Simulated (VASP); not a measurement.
Write the native input for VASP 6.6.1 that does the following.

* Task: single point
* Functional: r2SCAN
* Potentials or basis: VASP PAW PBE potentials, release 64 (Li_sv)
* Cutoff: 520 eV
* k mesh: 13 × 13 × 13
* Occupations: fermi-dirac, width 0.1 eV
* Spin: no spin polarisation
* Dipole correction: no
* Further INCAR settings: ALGO = Normal; EDIFF = 1e-06; NBANDS = 12

Li:

```
Li
1.0
     1.59251    0.91944    7.74225
    -1.59251    0.91944    7.74225
     0.00000   -1.83888    7.74225
Li
3
Cartesian
  0.0000 0.0000 0.0000
  0.0000 0.0000 5.1616
  0.0000 0.0000 18.0652
```

These files were run (other wordings do the same):

POSCAR

```
Li
1.0
    1.5925141686      0.9194384839      7.7422511683
   -1.5925141686      0.9194384839      7.7422511683
    0.0000000000     -1.8388769678      7.7422511683
Li
3
Direct
    0.0000000000      0.0000000000      0.0000000000
    0.2222259926      0.2222259926      0.2222259926
    0.7777740074      0.7777740074      0.7777740074
```

INCAR.step1

```
PREC = Accurate ; ENCUT = 520
ISMEAR = -1 ; SIGMA = 0.1
LREAL = F ; LASPH = T
NELM = 80 ; NBANDS = 12
GGA = PE ; ALGO = Normal
EDIFF = 1E-4 ; LWAVE = T
LCHARG = F
```

INCAR.step2

```
PREC = Accurate ; ENCUT = 520
EDIFF = 1E-6 ; ISMEAR = -1
SIGMA = 0.1 ; LREAL = F
LASPH = T ; NELM = 80
ALGO = Normal ; ISIF = 2
LWAVE = F ; LCHARG = F
METAGGA = R2SCAN ; LMIXTAU = T
NBANDS = 12 ; ISTART = 1
```

KPOINTS

```
Automatic mesh
0
Gamma
  13 13 13
```

Potentials or basis: VASP PAW PBE potentials, release 64 (Li_sv).

Run with:

```bash
$ cat potpaw_PBE.64/Li_sv/POTCAR > POTCAR
$ cp INCAR.step1 INCAR
$ mpirun -np 1 vasp_std > vasp.out
$ cp INCAR.step2 INCAR
$ mpirun -np 1 vasp_std > vasp.out
```

Results of the run:

| Quantity | Value |
| --- | --- |
| Band gap on the k mesh | zero (an odd number of electrons rules out a gap without spin polarisation) |

It took 40 min on 1 thread of Intel(R) Xeon(R) 6975P-C (Granite Rapids), with other jobs on the host, peak memory 0.55 GiB.
